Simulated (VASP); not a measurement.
Write the native input for VASP 6.6.1 that does the following.

```
Task                   : single point
Functional             : PBE
Potentials or basis    : VASP PAW PBE potentials, release 64 (Pt)
Cutoff                 : 520 eV
k mesh                 : 15 × 15 × 8
Occupations            : fermi-dirac, width 0.05 eV
Spin                   : no spin polarisation
Dipole correction      : no
Further INCAR settings : ALGO = Normal; EDIFF = 1e-06; NBANDS = 17
```

The structure of Pt lies in POSCAR:

```
Pt
1.0
    2.7597904092      0.0000000000      0.0000000000
   -1.3798952046      2.3900486035      0.0000000000
    0.0000000000      0.0000000000      4.7788292069
Pt
2
Direct
    0.3333333333      0.6666666667      0.2500000000
    0.6666666667      0.3333333333      0.7500000000
```

This isn't the form of Pt at room conditions, which is fcc.

These files were run (other wordings do the same):

INCAR

```
PREC     = Accurate       # precision mode
ENCUT    = 520            # plane-wave cutoff, eV
EDIFF    = 1E-6           # SCF threshold, eV
ISMEAR   = -1             # smearing method
SIGMA    = 0.05           # smearing width, eV
LREAL    = F              # projectors in reciprocal space
LASPH    = T              # aspherical terms in the spheres
NELM     = 100            # most SCF steps
ALGO     = Normal         # electronic algorithm
ISIF     = 2              # what is computed and relaxed
LWAVE    = F              # write WAVECAR
LCHARG   = T              # write CHGCAR
GGA      = PE             # functional
LELF     = T              # ELF
LVHAR    = T            
NBANDS   = 17             # bands
```

KPOINTS

```
regular mesh
0
Gamma
  15 15 8
```

Potentials or basis: VASP PAW PBE potentials, release 64 (Pt).

Launch:

```sh
$ cat potpaw_PBE.64/Pt/POTCAR > POTCAR
$ mpirun -np 1 vasp_std > vasp.out
```

Results of the run:

| Item | Value |
| --- | --- |
| Pressure | -0.5 GPa |
| Band gap on the k mesh | zero (bands 10 and 11 overlap by 1.22 eV) |

Caveat: spin-orbit coupling is left out, which moves the levels of the heavy elements.

Run time: 54 s on 1 thread of Intel(R) Xeon(R) 6975P-C (Granite Rapids) (shared host), peak memory 0.19 GiB.
